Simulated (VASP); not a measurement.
Wanted: the native input for a VASP 6.6.1 run.

- Task: single point
- Functional: LDA
- Potentials or basis: VASP PAW LDA potentials, release 64 (Li_sv, H, F)
- Cutoff: 750 eV
- k mesh: 9 × 9 × 9
- Occupations: gaussian, width 0.05 eV
- Spin: no spin polarisation
- Dipole correction: no
- Further INCAR settings: ALGO = Normal; EDIFF = 1e-06; NBANDS = 17

The structure of LiHF2 lies in POSCAR:

```
LiHF2
1.0
    1.4427881604      0.8329941328      4.3296110341
   -1.4427881604      0.8329941328      4.3296110341
    0.0000000000     -1.6659882656      4.3296110341
Li H F
1 1 2
Direct
   -0.0153978420     -0.0153978420     -0.0153978420
    0.5000000000      0.5000000000      0.5000000000
    0.4125119035      0.4125119035      0.4125119035
    0.5874880965      0.5874880965      0.5874880965
```

This cell differs from its parent crystal: all Li atoms moved -0.200 Å, as atom 1 along Cartesian [0 0 1].

The input as run:

INCAR

```
ALGO = Normal
EDIFF = 1E-6
ENCUT = 750
GGA = CA
GGA_COMPAT = F
ISIF = 2
ISMEAR = 0
LASPH = T
LCHARG = F
LREAL = F
LWAVE = F
NBANDS = 17
NELM = 120
PREC = Accurate
SIGMA = 0.05
```

KPOINTS

```
k-points
0
Gamma
  9 9 9
```

Potentials or basis: VASP PAW LDA potentials, release 64 (Li_sv, H, F).

The run is started by

```bash
$ cat potpaw_LDA.64/Li_sv/POTCAR potpaw_LDA.64/H/POTCAR potpaw_LDA.64/F/POTCAR > POTCAR
$ mpirun -np 1 vasp_std > vasp.out
```

Results of the run:

```yaml
Pressure: 0.6 GPa
Largest_force: 0.904 eV/Å
Band_gap_on_the_k_mesh: 7.83 eV (least direct gap 7.90 eV)
```

Caveat: the cell differs from its parent crystal (all Li atoms moved -0.200 Å, as atom 1 along Cartesian [0 0 1]).

It took 2.1 min on 1 thread of Intel Xeon 8481C, on a shared host, peak memory 0.24 GiB.
